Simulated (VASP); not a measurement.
# KAl (Pm-3m) in VASP: notebook

Runs on KAl. Level: PBE. Tasks: relaxation of cell and atoms, single point.

Program: VASP 6.6.1. These are calculated values, not measurements. Logs are shortened: lines on timing, memory, paths and dates and some standing lists are left out, and cuts for length are marked.

## 1. The cell of the first run

The structure is cubic, space group Pm-3m (No. 221). The conventional cell has a = 3.769 Å, b = 3.769 Å, c = 3.769 Å, α = 90.00°, β = 90.00°, γ = 90.00°. K (site symmetry m-3m) has 8 Al at 3.26 Å and 6 K at 3.77 Å within 4.3 Å. Within 4.3 Å of Al (site symmetry m-3m) lie 8 K at 3.26 Å and 6 Al at 3.77 Å.

The cell was generated, and may not be a known phase.

## 2. Relaxation of cell and atoms, PBE

File INCAR:

```
SYSTEM = KAl
PREC     = Accurate       ! precision mode
ENCUT    = 500            ! plane-wave cutoff, eV
EDIFF    = 1E-7           ! SCF threshold, eV
ISMEAR   = 0              ! smearing method
SIGMA    = 0.1            ! smearing width, eV
LREAL    = .FALSE.        ! projectors in reciprocal space
LASPH    = .TRUE.         ! aspherical terms in the spheres
NELM     = 120            ! most SCF steps
ALGO     = Normal         ! electronic algorithm
ISIF     = 3              ! what is computed and relaxed
LWAVE    = .FALSE.        ! write WAVECAR
LCHARG   = .FALSE.        ! write CHGCAR
GGA      = PE             ! functional
IBRION   = 2              ! ionic algorithm
NSW      = 90             ! ionic steps
EDIFFG   = -0.04          ! ionic threshold
GGA_COMPAT= .FALSE.      
NELMIN   = 4
```

File KPOINTS:

```
Automatic mesh
0
G
  4 4 4
  0 0 0
```

File POSCAR:

```
KAl
1.0
    3.7693818600      0.0000000000      0.0000000000
    0.0000000000      3.7693818600      0.0000000000
    0.0000000000      0.0000000000      3.7693818600
K Al
1 1
Direct
    0.5000000000      0.5000000000      0.5000000000
    0.0000000000      0.0000000000      0.0000000000
```

Potentials or basis: VASP PAW PBE potentials, release 64 (K_sv, Al).

Run with:

```sh
cat potpaw_PBE.64/K_sv/POTCAR potpaw_PBE.64/Al/POTCAR > POTCAR
mpirun -np 1 vasp_std > vasp.out
```

OUTCAR:

```text
SYSTEM = KAl
   PREC = Accurate
   ENCUT = 500
   EDIFF = 1E-7
   ISMEAR = 0
   LREAL = .FALSE.
   LASPH = .TRUE.
   NELM = 120
   ISIF = 3
   GGA = PE
   IBRION = 2
   NSW = 90
   EDIFFG = -0.04
   NELMIN = 4

 ion  position               nearest neighbor table
   1  0.500  0.500  0.500-   2 3.26   2 3.26   2 3.26   2 3.26   2 3.26   2 3.26   2 3.26   2 3.26

   2  0.000  0.000  0.000-   1 3.26   1 3.26   1 3.26   1 3.26   1 3.26   1 3.26   1 3.26   1 3.26

  LATTYP: Found a simple cubic cell.
 ALAT       =     3.7693818600

  Lattice vectors:

 A1 = (   3.7693818600,   0.0000000000,   0.0000000000)
 A2 = (   0.0000000000,   3.7693818600,   0.0000000000)
 A3 = (   0.0000000000,   0.0000000000,   3.7693818600)

Analysis of symmetry for initial positions (statically):
=====================================================================
 Subroutine PRICEL returns:
 Original cell was already a primitive cell.

 Routine SETGRP: Setting up the symmetry group for a
 simple cubic supercell.

 Subroutine GETGRP returns: Found 48 space group operations
 (whereof 48 operations were pure point group operations)
 out of a pool of 48 trial point group operations.

The static configuration has the point symmetry O_h .

Analysis of symmetry for dynamics (positions and initial velocities):
=====================================================================
 Subroutine PRICEL returns:
 Original cell was already a primitive cell.

 Routine SETGRP: Setting up the symmetry group for a
 simple cubic supercell.

 Subroutine GETGRP returns: Found 48 space group operations
 (whereof 48 operations were pure point group operations)
 out of a pool of 48 trial point group operations.

The dynamic configuration has the point symmetry O_h .

 Subroutine INISYM returns: Found 48 space group operations
 (whereof 48 operations are pure point group operations),
 and found     1 'primitive' translations

----------------------------------------------------------------------------------------

                                     Primitive cell

  volume of cell :      53.5563

  direct lattice vectors                    reciprocal lattice vectors
     3.769381860  0.000000000  0.000000000     0.265295488  0.000000000  0.000000000
     0.000000000  3.769381860  0.000000000     0.000000000  0.265295488  0.000000000
[... 60 lines left out ...]
 SYSTEM =  KAl
   PREC   = accura    normal or accurate (medium, high low for compatibility)
   ISTART =      0    job   : 0-new  1-cont  2-samecut
   ICHARG =      2    charge: 1-file 2-atom 10-const
   ISPIN  =      1    spin polarized calculation?
   LNONCOLLINEAR =      F non collinear calculations
   LSORBIT =      F    spin-orbit coupling
   LASPH  =      T    aspherical Exc in radial PAW
   ENCUT  =  500.0 eV  36.75 Ry    6.06 a.u.   6.87  6.87  6.87*2*pi/ulx,y,z
   NELM   =    120;   NELMIN=  4; NELMDL= -5     # of ELM steps
   EDIFF  = 0.1E-06   stopping-criterion for ELM
   LREAL  =      F    real-space projection
   EDIFFG = -.4E-01   stopping-criterion for IOM
   NSW    =     90    number of steps for IOM
   IBRION =      2    ionic relax: 0-MD 1-quasi-New 2-CG
   NFREE  =      1    steps in history (QN), initial steepest desc. (CG)
   ISIF   =      3    stress and relaxation
   ISYM   =      2    0-nonsym 1-usesym 2-fastsym
   POTIM  = 0.5000    time-step for ionic-motion
   TEBEG  =    0.0;   TEEND  =   0.0 temperature during run
   PSTRESS=    0.0 pullay stress
   NELECT =      12.0000    total number of electrons
   NUPDOWN=      -1.0000    fix difference up-down
   EMIN   =  10.00;   EMAX   =-10.00  energy-range for DOS
   EFERMI =   0.00;   METHOD = LEGACY
   ISMEAR =     0;   SIGMA  =   0.10  broadening in eV -4-tet -1-fermi 0-gaus
   EFERMI_NEDOS =   21; number of points for ismear=-14 and -15
   IALGO  =     38    algorithm
   IMIX   =      4    mixing-type and parameters
     AMIX     =   0.40;   BMIX     =  1.00
     AMIX_MAG =   1.60;   BMIX_MAG =  1.00
  volume/ion in A,a.u.               =      26.78       180.71
  Fermi-wavevector in a.u.,A,eV,Ry     =   0.994333  1.879017 13.452050  0.988698
  Thomas-Fermi vector in A             =   2.126277
   LORBIT       =      0    0 simple, 1 ext, 2 COOP (PROOUT), +10 PAW based schemes
   GGA     = PE    functional components
   LHFCALC =     F    Hartree Fock is set to
   AEXX    =    0.0000 exact exchange contribution
   IVDW    =     0    specifies the selected vdW correction
   LEPSILON=     F    determine dielectric tensor
   LRPA    =     F    only Hartree local field effects (RPA)
 conjugate gradient relaxation of ions
 non-spin polarized calculation
 Gauss-broadening in eV      SIGMA  =   0.10
  energy-cutoff  :      500.00
  volume of cell :       53.56
 maximum number of plane-waves:      1382
 NGX is ok and might be reduce to    28

--------------------------------------- Ionic step        1  -------------------------------------------

 number of electron      12.0000003 magnetization

 Free energy of the ion-electron system (eV)
  ---------------------------------------------------
  ext. energy  EPLUGINS =         0.00000000
  ---------------------------------------------------
  free energy    TOTEN  =        -3.29622914 eV

  energy without entropy =       -3.28843826  energy(sigma->0) =       -3.29233370

------------------------ aborting loop because EDIFF is reached ----------------------------------------

  FORCE on cell =-STRESS in cart. coord.  units (eV):
  Direction    XX          YY          ZZ          XY          YZ          ZX
  --------------------------------------------------------------------------------------
  -------------------------------------------------------------------------------------
  Total        2.3254048      2.3254048      2.3254048      0.0000000      0.0000000     -0.0000000
  in kB       69.5662737     69.5662737     69.5662737      0.0000000      0.0000000     -0.0000000
  external PRESSURE =      69.5662737 kB  Pullay stress =       0.0000000 kB
[... 95 lines left out ...]
--------------------------------------- Ionic step        4  -------------------------------------------

 number of electron      11.9999999 magnetization

 Free energy of the ion-electron system (eV)
  ---------------------------------------------------
  ext. energy  EPLUGINS =         0.00000000
  ---------------------------------------------------
  free energy    TOTEN  =        -3.59740051 eV

  energy without entropy =       -3.59048068  energy(sigma->0) =       -3.59394060

 E-fermi :   1.7056     XC(G=0):  -7.6501

 val. band max:        1.6379679974   @ k =   0.2500   0.2500   0.0000
 cond. band min:       1.9020263475   @ k =   0.2500   0.2500   0.0000
 fundamental gap:      0.2640583501
 Fermi energy:         1.7056036307

 k-point     1 :       0.0000    0.0000    0.0000
  band No.  band energies     occupation
      1     -29.1109      2.00000
      2     -12.5805      2.00000
      3     -12.5805      2.00000
      4     -12.5805      2.00000
      5      -4.1087      2.00000
      6       4.1076      0.00000
      7       4.1076      0.00000
      8       4.1076      0.00000
      9       4.3662      0.00000
     10       4.3662      0.00000
[... 144 lines left out ...]
  FREE ENERGIE OF THE ION-ELECTRON SYSTEM (eV)
  ---------------------------------------------------
  free  energy   TOTEN  =        -3.5974005127 eV

  energy  without entropy=       -3.5904806813  energy(sigma->0) =       -3.59394060

 reached required accuracy - stopping structural energy minimisation
```

OSZICAR:

```text
N       E                     dE             d eps       ncg     rms          rms(c)
DAV:   1     0.579357073464E+02    0.57936E+02   -0.53945E+03   200   0.960E+02
DAV:   2     0.142946976716E+00   -0.57793E+02   -0.56392E+02   220   0.251E+02
DAV:   3    -0.314559579275E+01   -0.32885E+01   -0.32790E+01   350   0.487E+01
[... 39 lines left out ...]
DAV:   6    -0.359740535785E+01    0.53478E-05   -0.28961E-05   218   0.467E-02    0.222E-02
DAV:   7    -0.359740068559E+01    0.46723E-05   -0.47488E-06   366   0.160E-02    0.267E-03
DAV:   8    -0.359740037514E+01    0.31045E-06   -0.18250E-07   170   0.336E-03    0.441E-04
DAV:   9    -0.359740047867E+01   -0.10352E-06   -0.48595E-08   100   0.149E-03    0.536E-04
DAV:  10    -0.359740051269E+01   -0.34022E-07   -0.21384E-08   100   0.952E-04
   4 F= -.35974005E+01 E0= -.35939406E+01  d E =-.301171E+00
```

Wall time 38 s (1 thread of Intel Xeon (Emerald Rapids), shared host); peak memory 0.15 GiB.

Results:

* Free energy: -3.5974 eV
* Relaxed volume: 35.50 Å³/atom
* Relaxed cell: a = 4.141 Å, b = 4.141 Å, c = 4.141 Å, α = 90.00°, β = 90.00°, γ = 90.00°
* Space group after relaxing (to 0.1 Å): Pm-3m (No. 221)
* Energy gained by relaxing: 150.6 meV/atom
* Ionic steps: 4
* Pressure after relaxing: 0.1 GPa
* Band gap on the k mesh: zero (bands 6 and 7 overlap by 2.97 eV)

The path:
```tsv
step	energy change (eV)	largest force (eV/Å)	pressure (GPa)	volume (Å³)
1	0.0000	0.0000	6.96	53.56
2	-0.2521	0.0000	2.12	63.08
3	-0.2975	0.0000	0.50	68.89
4	-0.3012	0.0000	0.07	71.00
```

Final structure:
```
K Al
1.0
     4.14084    0.00000    0.00000
     0.00000    4.14084    0.00000
     0.00000    0.00000    4.14084
K Al
1 1
Direct
  0.50000 0.50000 0.50000
  0.00000 0.00000 0.00000
```

Caveat: the k points lie up to 0.38 Å⁻¹ apart in the final cell, too coarse for converged energies and pressures of a metal; the volume moved by over 15 % at a fixed basis, so the end points are rough.

## 3. Single point, PBE

This run uses another cell than the first one, of 35.14 Å³/atom.

File INCAR:

```
SYSTEM = KAl
PREC = Accurate
ENCUT = 500
EDIFF = 1E-6
ISMEAR = 0
SIGMA = 0.1
LREAL = .FALSE.
LASPH = .TRUE.
NELM = 120
ALGO = Normal
ISIF = 2
LWAVE = .FALSE.
LCHARG = .FALSE.
GGA = PE
NBANDS = 13
GGA_COMPAT = .FALSE.
```

File KPOINTS:

```
regular mesh
0
G
  4 4 4
  0 0 0
```

File POSCAR:

```
KAl
1.0
    4.1269096762      0.0000000000      0.0000000000
    0.0000000000      4.1269096762      0.0000000000
    0.0000000000      0.0000000000      4.1269096762
K Al
1 1
Direct
    0.5000000000      0.5000000000      0.5000000000
    0.0000000000      0.0000000000      0.0000000000
```

Potentials or basis: VASP PAW PBE potentials, release 64 (K_sv, Al).

Run with:

```sh
cat potpaw_PBE.64/K_sv/POTCAR potpaw_PBE.64/Al/POTCAR > POTCAR
mpirun -np 1 vasp_std > vasp.out
```

It took 7.4 s on 1 thread of Intel Xeon 8481C, shared host; peak memory 0.16 GiB.

Results (log left out):

| Property | Result |
| --- | --- |
| Free energy | -3.5981 eV |
| Pressure | 0.2 GPa |
| Band gap on the k mesh | zero (bands 6 and 7 overlap by 2.99 eV) |

Levels at points of the mesh, in eV from the Fermi level:
| k point | band 4 | band 5 | band 6 | band 7 | band 8 | band 9 |
| --- | --- | --- | --- | --- | --- | --- |
| (0.00, 0.00, 0.00) | -14.28 | -5.84 | 2.42 | 2.42 | 2.42 | 2.65 |
| (0.50, 0.00, 0.00) | -14.26 | -4.56 | -1.97 | 2.34 | 2.34 | 4.22 |
| (0.50, 0.50, 0.00) | -14.25 | -3.97 | -0.57 | -0.57 | 1.94 | 3.61 |
| (0.50, 0.50, 0.50) | -14.38 | -2.79 | -0.53 | -0.53 | -0.53 | 3.88 |

Caveat: the k points lie up to 0.38 Å⁻¹ apart, too coarse for converged energies and pressures of a metal.

## 4. Single point, PBE

File INCAR:

```
SYSTEM = KAl
PREC     = Accurate       ! precision mode
ENCUT    = 500            ! plane-wave cutoff, eV
EDIFF    = 1E-6           ! SCF threshold, eV
ISMEAR   = 0              ! smearing method
SIGMA    = 0.1            ! smearing width, eV
LREAL    = .FALSE.        ! projectors in reciprocal space
LASPH    = .TRUE.         ! aspherical terms in the spheres
NELM     = 120            ! most SCF steps
ALGO     = Normal         ! electronic algorithm
ISIF     = 2              ! what is computed and relaxed
LWAVE    = .FALSE.        ! write WAVECAR
LCHARG   = .TRUE.         ! write CHGCAR
GGA      = PE             ! functional
LELF     = .TRUE.         ! ELF
LVHAR    = .TRUE.       
NBANDS   = 13             ! bands
GGA_COMPAT= .FALSE.
```

File KPOINTS:

```
Automatic mesh
0
G
  4 4 4
  0 0 0
```

File POSCAR:

```
KAl
1.0
    3.7693818600      0.0000000000      0.0000000000
    0.0000000000      3.7693818600      0.0000000000
    0.0000000000      0.0000000000      3.7693818600
K Al
1 1
Direct
    0.5000000000      0.5000000000      0.5000000000
    0.0000000000      0.0000000000      0.0000000000
```

Run with:

```sh
cat potpaw_PBE.64/K_sv/POTCAR potpaw_PBE.64/Al/POTCAR > POTCAR
mpirun -np 1 vasp_std > vasp.out
```

Run time: 8.7 s. Hardware: 1 thread of Intel Xeon 8481C, shared host; peak memory 0.15 GiB.

The run converged. Its results:

- Free energy: -3.2962 eV
- Pressure: 7.0 GPa
- Band gap on the k mesh: zero (bands 6 and 7 overlap by 3.28 eV)

Levels at points of the mesh, in eV from the Fermi level:
```csv
k point,band 2,band 3,band 4,band 5,band 6,band 7,band 8,band 9,band 10,band 11
"(0.00, 0.00, 0.00)",-14.12,-14.12,-14.12,-6.57,2.28,2.28,3.20,3.20,3.20,7.43
"(0.50, 0.00, 0.00)",-14.54,-14.08,-14.08,-4.62,-2.46,2.68,2.68,4.12,5.48,8.03
"(0.50, 0.50, 0.00)",-14.43,-14.43,-14.05,-4.13,-0.57,-0.57,1.99,4.70,5.21,5.21
"(0.50, 0.50, 0.50)",-14.36,-14.36,-14.36,-2.13,-1.00,-1.00,-1.00,4.64,4.64,4.64
```

Caveat: the k points lie up to 0.42 Å⁻¹ apart, too coarse for converged energies and pressures of a metal.

## 5. Overview

| task | cell | gap on the mesh (eV) | pressure (GPa) |
| --- | --- | --- | --- |
| relaxation of cell and atoms | relaxed from a = 3.769 Å, 2 atoms | none | 0.1 |
| single point | a = 4.127 Å, 2 atoms | none | 0.2 |
| single point | a = 3.769 Å, 2 atoms | none | 7.0 |

Alike in all rows: level PBE; potentials or basis VASP PAW PBE potentials, release 64 (K_sv, Al); no spin polarisation; k mesh 4 × 4 × 4; cutoff (eV) 500; smearing gaussian 0.1 eV.

Caveats: all runs use coarse meshes; the volume moved by over 15 % at a fixed basis, so the end points are rough (at least some runs).

Absolute energies hang on the potentials; compare differences alone.

The gap in the log of VASP goes by the Fermi energy; the results here count the filled bands.